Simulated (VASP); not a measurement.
The system is Ta3AsAu2O13.

```
CELL_PARAMETERS angstrom
5.24237 3.02668 4.14273
-5.24237 3.02668 4.14273
0.00000 -6.05337 4.14273
ATOMIC_POSITIONS crystal
Ta 0.23108 0.57229 0.23108
Ta 0.23108 0.23108 0.57229
Ta 0.57229 0.23108 0.23108
As 0.55878 0.55878 0.55878
Au 0.96559 0.96559 0.96559
Au 0.75105 0.75105 0.75105
O 0.40884 0.66762 0.40884
O 0.40884 0.40884 0.66762
O 0.66762 0.40884 0.40884
O 0.49726 0.01313 0.36024
O 0.36024 0.49726 0.01313
O 0.01313 0.36024 0.49726
O 0.36024 0.01313 0.49726
O 0.01313 0.49726 0.36024
O 0.49726 0.36024 0.01313
O 0.10963 0.74806 0.10963
O 0.10963 0.10963 0.74806
O 0.74806 0.10963 0.10963
O 0.30840 0.30840 0.30840
```

Base run:

```yaml
Program: VASP 6.6.1
Functional: PBE
Potentials_or_basis: VASP PAW PBE potentials, release 64 (Ta_pv, As, Au, O)
Cutoff: 520 eV
k_mesh: 3 × 3 × 3
Occupations: fermi-dirac, width 0.05 eV
Spin: no spin polarisation
Hubbard_terms: Au d U = 3.0 eV, Ta d U = 3.0 eV
```

Its results: band gap on the k mesh 1.25 eV (least direct gap 1.27 eV); pressure 2.3 GPa; largest force 0.732 eV/Å.

Task: The run is repeated on the same cell with these changes: hubbard terms from Au d U = 3.0 eV, Ta d U = 3.0 eV to Au d U = 6.0 eV, Ta d U = 6.0 eV. What comes out?

Result: Band gap on the k mesh 1.35 eV; pressure 4.2 GPa; largest force 1.301 eV/Å.

Caveats: spin-orbit coupling is left out, which moves the levels of the heavy elements; the cell stands under pressure (at least some runs); forces of over 1 eV/Å act on the atoms, so gaps and moduli don't describe the material at rest (at least some runs).

A k mesh can miss the band edges.

Of two timed runs behind this (PBE+U single point; inputs of 19 atoms), the shorter took 5.7 min of wall time and the longer 5.8 min, on one MPI rank of Intel Xeon Platinum 8488C (Sapphire Rapids). Launch command: `mpirun -np 1 vasp_std > vasp.out`. The hosts were shared, so the times are rough.
